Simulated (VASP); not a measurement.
# Cu3Sb (Pm-3m) in VASP: a series of runs

Runs on Cu3Sb. Level: LDA. Tasks: single point.

Everything below comes from runs of VASP 6.6.1. Logs are shortened: lines on timing, memory, paths and dates and some standing lists are left out, and cuts for length are marked.

## Step 1: The cell of the first run

The structure is cubic, space group Pm-3m (No. 221). The conventional cell has a = 4.795 Å, b = 4.795 Å, c = 4.795 Å, α = 90.00°, β = 90.00°, γ = 90.00°. Sb (site symmetry m-3m) has 6 Cu at 2.40 Å within 3.2 Å. Within 3.2 Å of Cu (site symmetry 4/mmm) lie 2 Sb at 2.40 Å.

## Step 2: Single point, LDA

INCAR

```
ALGO = Normal
EDIFF = 1E-6
ENCUT = 600
GGA = CA
GGA_COMPAT = False
ISIF = 2
ISMEAR = -1
LASPH = True
LCHARG = False
LREAL = False
LWAVE = False
NBANDS = 27
NELM = 120
PREC = Accurate
SIGMA = 0.1
```

KPOINTS

```
k-points
0
Gamma
  6 6 6
```

POSCAR

```
Cu3Sb
1.0
    4.7945905102      0.0000000000      0.0000000000
    0.0000000000      4.7945905102      0.0000000000
    0.0000000000      0.0000000000      4.7945905102
Sb Cu
1 3
Direct
    0.0000000000      0.0000000000      0.0000000000
    0.5000000000      0.0000000000      0.0000000000
    0.0000000000      0.0000000000      0.5000000000
    0.0000000000      0.5000000000      0.0000000000
```

Potentials or basis: VASP PAW LDA potentials, release 64 (Sb, Cu).

On the command line:

```
$ cat potpaw_LDA.64/Sb/POTCAR potpaw_LDA.64/Cu/POTCAR > POTCAR
$ mpirun -np 1 vasp_std > vasp.out
```

OUTCAR:

```text
EDIFF = 1E-6
   ENCUT = 600
   GGA = CA
   ISIF = 2
   ISMEAR = -1
   LASPH = True
   LREAL = False
   NELM = 120
   PREC = Accurate

 ion  position               nearest neighbor table
   1  0.000  0.000  0.000-   2 2.40   3 2.40   4 2.40   3 2.40   4 2.40   2 2.40
   2  0.500  0.000  0.000-   1 2.40   1 2.40
   3  0.000  0.000  0.500-   1 2.40   1 2.40
   4  0.000  0.500  0.000-   1 2.40   1 2.40

  LATTYP: Found a simple cubic cell.
 ALAT       =     4.7945905102

  Lattice vectors:

 A1 = (   4.7945905102,   0.0000000000,   0.0000000000)
 A2 = (   0.0000000000,   4.7945905102,   0.0000000000)
 A3 = (   0.0000000000,   0.0000000000,   4.7945905102)

Analysis of symmetry for initial positions (statically):
=====================================================================
 Subroutine PRICEL returns:
 Original cell was already a primitive cell.

 Routine SETGRP: Setting up the symmetry group for a
 simple cubic supercell.

 Subroutine GETGRP returns: Found 48 space group operations
 (whereof 48 operations were pure point group operations)
 out of a pool of 48 trial point group operations.

The static configuration has the point symmetry O_h .

Analysis of symmetry for dynamics (positions and initial velocities):
=====================================================================
 Subroutine PRICEL returns:
 Original cell was already a primitive cell.

 Routine SETGRP: Setting up the symmetry group for a
 simple cubic supercell.

 Subroutine GETGRP returns: Found 48 space group operations
 (whereof 48 operations were pure point group operations)
 out of a pool of 48 trial point group operations.

The dynamic configuration has the point symmetry O_h .

 Subroutine INISYM returns: Found 48 space group operations
 (whereof 48 operations are pure point group operations),
 and found     1 'primitive' translations

----------------------------------------------------------------------------------------

                                     Primitive cell

  volume of cell :     110.2185

  direct lattice vectors                    reciprocal lattice vectors
     4.794590510  0.000000000  0.000000000     0.208568385  0.000000000  0.000000000
     0.000000000  4.794590510  0.000000000     0.000000000  0.208568385  0.000000000
     0.000000000  0.000000000  4.794590510     0.000000000  0.000000000  0.208568385

  length of vectors
     4.794590510  4.794590510  4.794590510     0.208568385  0.208568385  0.208568385

  position of ions in fractional coordinates (direct lattice)
     0.000000000  0.000000000  0.000000000
     0.500000000  0.000000000  0.000000000
     0.000000000  0.000000000  0.500000000
     0.000000000  0.500000000  0.000000000

  ion indices of the primitive-cell ions
   primitive index   ion index
                 1           1
                 2           2
                 3           3
                 4           4

----------------------------------------------------------------------------------------

 KPOINTS: k-points

Automatic generation of k-mesh.
 Grid dimensions read from file:
 generate k-points for:    6    6    6

 Generating k-lattice:

  Cartesian coordinates                     Fractional coordinates (reciprocal lattice)
     0.034761398  0.000000000  0.000000000     0.166666667  0.000000000  0.000000000
     0.000000000  0.034761398  0.000000000     0.000000000  0.166666667  0.000000000
     0.000000000  0.000000000  0.034761398     0.000000000  0.000000000  0.166666667

  Length of vectors
     0.034761398  0.034761398  0.034761398

  Shift w.r.t. Gamma in fractional coordinates (k-lattice)
     0.000000000  0.000000000  0.000000000

 Subroutine IBZKPT returns following result:
 ===========================================

 Found     20 irreducible k-points:

 Following reciprocal coordinates:
            Coordinates               Weight
  0.000000  0.000000  0.000000      1.000000
  0.166667  0.000000  0.000000      6.000000
  0.333333  0.000000  0.000000      6.000000
  0.500000  0.000000  0.000000      3.000000
  0.166667  0.166667  0.000000     12.000000
  0.333333  0.166667  0.000000     24.000000
[... 12 lines left out ...]
  0.500000  0.500000  0.333333      6.000000
  0.500000  0.500000  0.500000      1.000000
   k-points           NKPTS =     20   k-points in BZ     NKDIM =     20   number of bands    NBANDS=     27
   number of dos      NEDOS =    301   number of ions     NIONS =      4
   total plane-waves  NPLWV =  64000
   dimension x,y,z NGX =    40 NGY =   40 NGZ =   40
   dimension x,y,z NGXF=    80 NGYF=   80 NGZF=   80
   ions per type =               1   3
   NGX,Y,Z   is equivalent  to a cutoff of  13.87, 13.87, 13.87 a.u.
   NGXF,Y,Z  is equivalent  to a cutoff of  27.74, 27.74, 27.74 a.u.
 SYSTEM =  unknown system
   PREC   = accura    normal or accurate (medium, high low for compatibility)
   ISTART =      0    job   : 0-new  1-cont  2-samecut
   ICHARG =      2    charge: 1-file 2-atom 10-const
   ISPIN  =      1    spin polarized calculation?
   LNONCOLLINEAR =      F non collinear calculations
   LSORBIT =      F    spin-orbit coupling
   LASPH  =      T    aspherical Exc in radial PAW
   ENCUT  =  600.0 eV  44.10 Ry    6.64 a.u.   9.58  9.58  9.58*2*pi/ulx,y,z
   NELM   =    120;   NELMIN=  2; NELMDL= -5     # of ELM steps
   EDIFF  = 0.1E-05   stopping-criterion for ELM
   LREAL  =      F    real-space projection
   EDIFFG = 0.1E-04   stopping-criterion for IOM
   NSW    =      0    number of steps for IOM
   IBRION =     -1    ionic relax: 0-MD 1-quasi-New 2-CG
   NFREE  =      0    steps in history (QN), initial steepest desc. (CG)
   ISIF   =      2    stress and relaxation
   ISYM   =      2    0-nonsym 1-usesym 2-fastsym
   POTIM  = 0.5000    time-step for ionic-motion
   TEBEG  =    0.0;   TEEND  =   0.0 temperature during run
   PSTRESS=    0.0 pullay stress
   NELECT =      38.0000    total number of electrons
   NUPDOWN=      -1.0000    fix difference up-down
   EMIN   =  10.00;   EMAX   =-10.00  energy-range for DOS
   EFERMI =   0.00;   METHOD = LEGACY
   ISMEAR =    -1;   SIGMA  =   0.10  broadening in eV -4-tet -1-fermi 0-gaus
   EFERMI_NEDOS =   21; number of points for ismear=-14 and -15
   IALGO  =     38    algorithm
   IMIX   =      4    mixing-type and parameters
     AMIX     =   0.40;   BMIX     =  1.00
     AMIX_MAG =   1.60;   BMIX_MAG =  1.00
  volume/ion in A,a.u.               =      27.55       185.95
  Fermi-wavevector in a.u.,A,eV,Ry     =   1.147936  2.169285 17.929187  1.317758
  Thomas-Fermi vector in A             =   2.284614
   LORBIT       =      0    0 simple, 1 ext, 2 COOP (PROOUT), +10 PAW based schemes
   GGA     = CA    functional components
   LHFCALC =     F    Hartree Fock is set to
   AEXX    =    0.0000 exact exchange contribution
   IVDW    =     0    specifies the selected vdW correction
   LEPSILON=     F    determine dielectric tensor
   LRPA    =     F    only Hartree local field effects (RPA)
 non-spin polarized calculation
  energy-cutoff  :      600.00
  volume of cell :      110.22
 maximum number of plane-waves:      3743
 NGX is ok and might be reduce to    40

 number of electron      37.9999976 magnetization

 Free energy of the ion-electron system (eV)
  ---------------------------------------------------
  ext. energy  EPLUGINS =         0.00000000
  ---------------------------------------------------
  free energy    TOTEN  =       -15.26989314 eV

  energy without entropy =      -15.26903214  energy(sigma->0) =      -15.26946264

 E-fermi :   2.4930     XC(G=0):  -8.6097

 val. band max:        2.0739224910   @ k =   0.5000   0.5000   0.0000
 cond. band min:       2.9308727847   @ k =   0.5000   0.5000   0.0000
 fundamental gap:      0.8569502937
 Fermi energy:         2.4929526036

 k-point     1 :       0.0000    0.0000    0.0000
  band No.  band energies     occupation
      1      -8.5504      2.00000
      2      -0.6904      2.00000
      3      -0.5223      2.00000
      4      -0.5223      2.00000
      5      -0.5223      2.00000
      6      -0.2147      2.00000
[... 19 lines left out ...]
     26       9.2696      0.00000
     27       9.2696      0.00000

 k-point     2 :       0.1667    0.0000    0.0000
  band No.  band energies     occupation
      1      -8.4634      2.00000
      2      -1.2734      2.00000
      3      -0.6611      2.00000
      4      -0.6611      2.00000
      5      -0.6067      2.00000
      6      -0.5155      2.00000
[... 19 lines left out ...]
     26       8.5743      0.00000
     27       9.0681      0.00000

 k-point     3 :       0.3333    0.0000    0.0000
  band No.  band energies     occupation
      1      -8.2694      2.00000
      2      -2.3902      2.00000
      3      -0.8773      2.00000
      4      -0.8773      2.00000
      5      -0.5014      2.00000
      6      -0.4290      2.00000
[... 19 lines left out ...]
     26       7.8484      0.00000
     27       9.2214      0.00000

 k-point     4 :       0.5000    0.0000    0.0000
  band No.  band energies     occupation
      1      -8.1596      2.00000
      2      -2.8403      2.00000
      3      -0.9630      2.00000
      4      -0.9630      2.00000
      5      -0.4942      2.00000
      6      -0.2686      2.00000
[... 19 lines left out ...]
     26       9.3329      0.00000
     27       9.3329      0.00000

 k-point     5 :       0.1667    0.1667    0.0000
  band No.  band energies     occupation
      1      -8.3752      2.00000
      2      -1.4223      2.00000
      3      -1.2561      2.00000
      4      -0.8046      2.00000
      5      -0.5336      2.00000
      6      -0.4663      2.00000
[... 19 lines left out ...]
     26       8.3485      0.00000
     27       8.4239      0.00000

 k-point     6 :       0.3333    0.1667    0.0000
  band No.  band energies     occupation
      1      -8.1782      2.00000
      2      -2.4020      2.00000
      3      -1.4460      2.00000
      4      -0.9937      2.00000
      5      -0.4243      2.00000
      6      -0.3795      2.00000
[... 324 lines left out ...]
      1      -7.6584      2.00000
      2      -2.5176      2.00000
      3      -2.5176      2.00000
      4      -2.3183      2.00000
      5      -0.2530      2.00000
      6      -0.2484      2.00000
[... 19 lines left out ...]
     26       8.8174      0.00000
     27      11.5843      0.00000

 k-point    18 :       0.5000    0.3333    0.3333
  band No.  band energies     occupation
      1      -7.5320      2.00000
      2      -2.8615      2.00000
      3      -2.5332      2.00000
      4      -2.3947      2.00000
      5      -0.2622      2.00000
      6      -0.2386      2.00000
[... 19 lines left out ...]
     26      10.6377      0.00000
     27      11.0742      0.00000

 k-point    19 :       0.5000    0.5000    0.3333
  band No.  band energies     occupation
      1      -7.4006      2.00000
      2      -2.8682      2.00000
      3      -2.8682      2.00000
      4      -2.4777      2.00000
      5      -0.2587      2.00000
      6      -0.2587      2.00000
[... 19 lines left out ...]
     26      10.9156      0.00000
     27      10.9156      0.00000

 k-point    20 :       0.5000    0.5000    0.5000
  band No.  band energies     occupation
      1      -7.2637      2.00000
      2      -2.8765      2.00000
      3      -2.8765      2.00000
      4      -2.8765      2.00000
      5      -0.2560      2.00000
      6      -0.2560      2.00000
[... 19 lines left out ...]
     26      11.2148      0.00000
     27      11.2148      0.00000

------------------------ aborting loop because EDIFF is reached ----------------------------------------

  FORCE on cell =-STRESS in cart. coord.  units (eV):
  Direction    XX          YY          ZZ          XY          YZ          ZX
  --------------------------------------------------------------------------------------
  -------------------------------------------------------------------------------------
  Total        0.1103779      0.1103779      0.1103779     -0.0000000     -0.0000000      0.0000000
  in kB        1.6044946      1.6044946      1.6044946     -0.0000000     -0.0000000      0.0000000
  external PRESSURE =       1.6044946 kB  Pullay stress =       0.0000000 kB

 VOLUME and BASIS-vectors are now :
 -----------------------------------------------------------------------------
  energy-cutoff  :      600.00
  volume of cell :      110.22
      direct lattice vectors                 reciprocal lattice vectors
     4.794590510  0.000000000  0.000000000     0.208568385  0.000000000  0.000000000
     0.000000000  4.794590510  0.000000000     0.000000000  0.208568385  0.000000000
     0.000000000  0.000000000  4.794590510     0.000000000  0.000000000  0.208568385

 POSITION                                       TOTAL-FORCE (eV/Angst)
 -----------------------------------------------------------------------------------
      0.00000      0.00000      0.00000         0.000000      0.000000      0.000000
      2.39730      0.00000      0.00000         0.000000      0.000000      0.000000
      0.00000      0.00000      2.39730         0.000000      0.000000      0.000000
      0.00000      2.39730      0.00000         0.000000      0.000000      0.000000
 -----------------------------------------------------------------------------------
    total drift:                               -0.000000     -0.000000     -0.000000

  FREE ENERGIE OF THE ION-ELECTRON SYSTEM (eV)
  ---------------------------------------------------
  free  energy   TOTEN  =       -15.2698931405 eV

  energy  without entropy=      -15.2690321405  energy(sigma->0) =      -15.26946264
```

It took 80 s on 1 thread of Intel Xeon 8481C, shared host; peak memory 0.24 GiB.

Results:

- Free energy: -15.2699 eV
- Pressure: 0.2 GPa
- Band gap on the k mesh: 0.86 eV

Levels at points of the mesh, in eV from the valence-band top:
```csv
k point,band 17,band 18,band 19,band 20,band 21,band 22
"(0.00, 0.00, 0.00)",-1.80,-1.80,-1.60,1.49,1.49,2.06
"(0.50, 0.00, 0.00)",-1.74,-0.77,-0.77,1.79,1.92,4.57
"(0.50, 0.50, 0.00)",-1.36,-1.36,0.00,0.86,1.97,4.94
"(0.50, 0.50, 0.50)",-0.82,-0.82,-0.82,1.25,1.25,1.25
```

Caveat: spin-orbit coupling is left out, which moves the levels of the heavy elements. A k mesh can miss the band edges.

[end of part 1 of 2]

The gap in the log of VASP goes by the Fermi energy; the results here count the filled bands.